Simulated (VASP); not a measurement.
Set up this calculation in VASP 6.6.1, as the native input.

- Task: single point
- Functional: r2SCAN
- Potentials or basis: VASP PAW PBE potentials, release 64 (Ba_sv, Co, S)
- Cutoff: 520 eV
- k mesh: 7 × 7 × 7
- Occupations: fermi-dirac, width 0.1 eV
- Spin: no spin polarisation
- Dipole correction: no
- Further INCAR settings: ALGO = Normal; EDIFF = 1e-06; NBANDS = 38

Ba2Co3S2:

```
Ba Co S
1.0
     0.00000   -3.24140    4.65577
     2.74556   -1.72295   -4.65577
     3.11534    1.72295    4.65577
Ba Co S
2 3 2
Direct
  0.00000 0.00000 0.00000
  0.50000 0.50000 0.50000
  0.00000 0.50000 0.50000
  0.50000 0.00000 0.50000
  0.00000 0.00000 0.50000
  0.72100 0.27900 0.83700
  0.27900 0.72100 0.16300
```

The input as run:

POSCAR

```
Ba2Co3S2
1.0
    0.0000000000     -3.2414050000      4.6557740000
    2.7455580000     -1.7229540000     -4.6557740000
    3.1153440000      1.7229540000      4.6557740000
Ba Co S
2 3 2
Direct
    0.0000000000      0.0000000000      0.0000000000
    0.5000000000      0.5000000000      0.5000000000
    0.0000000000      0.5000000000      0.5000000000
    0.5000000000      0.0000000000      0.5000000000
    0.0000000000      0.0000000000      0.5000000000
    0.7210000000      0.2790000000      0.8370000000
    0.2790000000      0.7210000000      0.1630000000
```

INCAR.step1

```
SYSTEM = Ba2Co3S2
PREC = Accurate
ENCUT = 520
ISMEAR = -1
SIGMA = 0.1
LREAL = .FALSE.
LASPH = .TRUE.
NELM = 60
NBANDS = 38
GGA = PE
ALGO = Normal
EDIFF = 1E-4
LWAVE = .TRUE.
LCHARG = .FALSE.
```

INCAR.step2

```
SYSTEM = Ba2Co3S2
PREC = Accurate
ENCUT = 520
EDIFF = 1E-6
ISMEAR = -1
SIGMA = 0.1
LREAL = .FALSE.
LASPH = .TRUE.
NELM = 60
ALGO = Normal
ISIF = 2
LWAVE = .FALSE.
LCHARG = .FALSE.
METAGGA = R2SCAN
LMIXTAU = .TRUE.
NBANDS = 38
ISTART = 1
```

KPOINTS

```
Automatic mesh
0
G
  7 7 7
  0 0 0
```

Potentials or basis: VASP PAW PBE potentials, release 64 (Ba_sv, Co, S).

The run is started by

```sh
$ cat potpaw_PBE.64/Ba_sv/POTCAR potpaw_PBE.64/Co/POTCAR potpaw_PBE.64/S/POTCAR > POTCAR
$ cp INCAR.step1 INCAR
$ mpirun -np 1 vasp_std > vasp.out
$ cp INCAR.step2 INCAR
$ mpirun -np 1 vasp_std > vasp.out
```

Results of the run:

```
Pressure               : 1.0 GPa
Largest force          : 2.329 eV/Å
Band gap on the k mesh : zero (an odd number of electrons rules out a gap without spin polarisation)
```

Caveat: the PAW data sets were made with another functional, which shifts forces and pressure a little; spin-orbit coupling is left out, which moves the levels of the heavy elements; the run has no spin polarisation.

It took 17 min on 1 thread of Intel(R) Xeon(R) Platinum 8259CL CPU @ 2.50GHz (Skylake/Cascade Lake), on a shared host, peak memory 0.45 GiB.
